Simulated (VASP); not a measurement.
Here is a VASP 6.6.1 calculation.

INCAR

```
  PREC = Accurate
  ENCUT = 520
  EDIFF = 1E-7
  ISMEAR = 0
  SIGMA = 0.02
  LREAL = False
  LASPH = True
  NELM = 120
  ALGO = Normal
  ISIF = 2
  LWAVE = False
  LCHARG = False
  GGA = PS
  IBRION = 2
  NSW = 60
  EDIFFG = -0.002
  GGA_COMPAT = False
  NELMIN = 4
```

Contents of KPOINTS:

```
Automatic mesh
0
Gamma
  6 6 6
```

Contents of POSCAR:

```
MgS
1.0
    0.0000000000      2.8096696599      2.8680870604
    2.8096696599      0.0000000000      2.8680870604
    2.8096696599      2.8096696599      0.0000000000
Mg S
1 1
Direct
    0.0000000000      0.0000000000      0.0000000000
    0.2500000000      0.2500000000      0.2500000000
```

Potentials or basis: VASP PAW PBE potentials, release 64 (Mg, S).

The run is started by

```bash
$ cat potpaw_PBE.64/Mg/POTCAR potpaw_PBE.64/S/POTCAR > POTCAR
$ mpirun -np 1 vasp_std > vasp.out
```

Predict the band gap on the k mesh.

3.29 eV.

Stress tensor (GPa, compression positive):
```
-0.14  0.00  0.00
 0.00 -0.14  0.00
 0.00  0.00 -0.58
```

Caveat: the cell differs from its parent crystal (strained cell); the PAW data sets were made with another functional, which shifts forces and pressure a little. A k mesh can miss the band edges.

Run time: the PBEsol relaxation behind this (2 atoms in its input) took 26 s of wall time on one MPI rank of Intel Xeon (Emerald Rapids). The host was shared with other jobs, which can slow a run.
